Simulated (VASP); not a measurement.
Here is a VASP 6.6.1 calculation.

Contents of INCAR:

```
SYSTEM = Pt
PREC = Accurate
ENCUT = 520
EDIFF = 1E-6
ISMEAR = -1
SIGMA = 0.08
LREAL = .False.
LASPH = .True.
NELM = 100
ALGO = Normal
ISIF = 2
LWAVE = .False.
LCHARG = .False.
LDIPOL = .True.
IDIPOL = 3
DIPOL = 0.5 0.5 0.500
GGA = PS
NBANDS = 33
```

File KPOINTS:

```
regular mesh
0
Gamma
  13 13 1
  0 0 0
```

File POSCAR:

```
Pt
1.0
    2.7712080012      0.0000000000      0.0000000000
    0.0000000000      2.7712080012      0.0000000000
    0.0000000000      0.0000000000     23.8382000000
Pt
5
Direct
    0.0000000000      0.0000000000      0.3382467083
    0.5000000000      0.5000000000      0.4182364288
    0.0000000000      0.0000000000      0.5000000000
    0.5000000000      0.5000000000      0.5817635707
    0.0000000000      0.0000000000      0.6617532922
```

Potentials or basis: VASP PAW PBE potentials, release 64 (Pt).

Run with:

```sh
$ cat potpaw_PBE.64/Pt/POTCAR > POTCAR
$ mpirun -np 1 vasp_std > vasp.out
```

(1) Predict the largest force.

(2) What does it give for the band gap on the k mesh?

Results:

(1) 0.015 eV/Å.

(2) zero (bands 25 and 26 overlap by 1.38 eV).

Caveat: the PAW data sets were made with another functional, which shifts forces and pressure a little; spin-orbit coupling is left out, which moves the levels of the heavy elements.

The PBEsol single point behind this (5 atoms in its input) needed 2.2 min of wall time on one MPI rank of Intel Xeon 6975P-C (Granite Rapids). The host was shared, so the time is rough.
